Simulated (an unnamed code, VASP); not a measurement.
**CuH3 in VASP and in the unnamed code**

INCAR

```
SYSTEM = CuH3
  ALGO = Normal
  EDIFF = 1E-7
  EDIFFG = -0.04
  ENCUT = 600
  GGA = PE
  GGA_COMPAT = .FALSE.
  IBRION = 2
  ISIF = 3
  ISMEAR = 0
  LASPH = .TRUE.
  LCHARG = .FALSE.
  LREAL = .FALSE.
  LWAVE = .FALSE.
  NELM = 120
  NELMIN = 4
  NSW = 90
  PREC = Accurate
  SIGMA = 0.1
```

The input KPOINTS:

```
k-points
0
G
  6 6 6
  0 0 0
```

File POSCAR:

```
CuH3
1.0
    3.3140526600      0.0000000000      0.0000000000
    0.0000000000      3.3140526600      0.0000000000
    0.0000000000      0.0000000000      3.3140526600
Cu H
1 3
Direct
    0.0000000000      0.0000000000      0.0000000000
    0.5000000000      0.5000000000      0.0000000000
    0.5000000000      0.0000000000      0.5000000000
    0.0000000000      0.5000000000      0.5000000000
```

Input for the unnamed code:

```yaml
crystal:
  lattice:
    - [3.31405266, 0.0, 0.0]
    - [0.0, 3.31405266, 0.0]
    - [0.0, 0.0, 3.31405266]
  atoms:
    - { symbol: Cu, position: [0.0, 0.0, 0.0] }
    - { symbol: H, position: [0.5, 0.5, 0.0] }
    - { symbol: H, position: [0.5, 0.0, 0.5] }
    - { symbol: H, position: [0.0, 0.5, 0.5] }
basis:
  ecutwfc: 420
kpoints:
  mp_grid: { grid: [6, 6, 6] }
hamiltonian:
  xc: pbe
scf:
  occupations: { method: gaussian, width: 0.1 }
  lower_state_search: "off"
output:
  forces: true
  stress: true
  eigenvalues: true
relax:
  adjacent_minimum: "off"
  f_tol: 0.04
  max_steps: 70
  cell: { stress_tol: 0.4 }
```

Change from the starting cell: species swapped into the EuBi3 type (Pm-3m, No. 221).

Alike in both runs: task relaxation of cell and atoms; functional PBE; k mesh 6 × 6 × 6; occupations gaussian, width 0.1 eV; no spin polarisation.

```csv
,VASP,unnamed code
version,VASP 6.6.1,unnamed code
potentials or method,"VASP PAW PBE potentials, release 64 (Cu, H), cutoff 600 eV","scalar-relativistic, plane waves, PAW"
valence electrons in the cell,14,22
```

```csv
,VASP,unnamed code,unnamed code less VASP
"gap on the k mesh at the Fermi level, each at its own relaxed structure (eV)",none,none,-
relaxed volume (Å³/atom),5.38,5.32,-0.053
relaxed length of the cell vector where the two differ most in proportion (Å),2.781,2.772,-0.0092
```

A gap of «none» marks a metal or a gap that the smearing closes. VASP's potentials hold 14 valence electrons a cell and the unnamed code's 22, so a difference there can come from the potentials and not from the codes.

Noted on VASP's run: the volume moved by over 15 %.

Time and hardware:

|  | VASP | unnamed code |
| --- | --- | --- |
| wall time | not given | 4.8 s |
| run on | 1 core | 1 thread |
| processor | AMD EPYC 7R43 (Zen 3) | AMD EPYC 7R43 (Zen 3) |
| launch command | `mpirun -np 1 vasp_std > vasp.out` | `dft run input.yaml --threads 1 --pin off --max-ram 2048MiB --backend cpu --events-out ev --progress --plain --runs-dir out` |

Each time is that of a single run on a shared host, so it is rough. The unnamed code's time covers its whole relaxation, of 6 steps. The unnamed code was a development build.
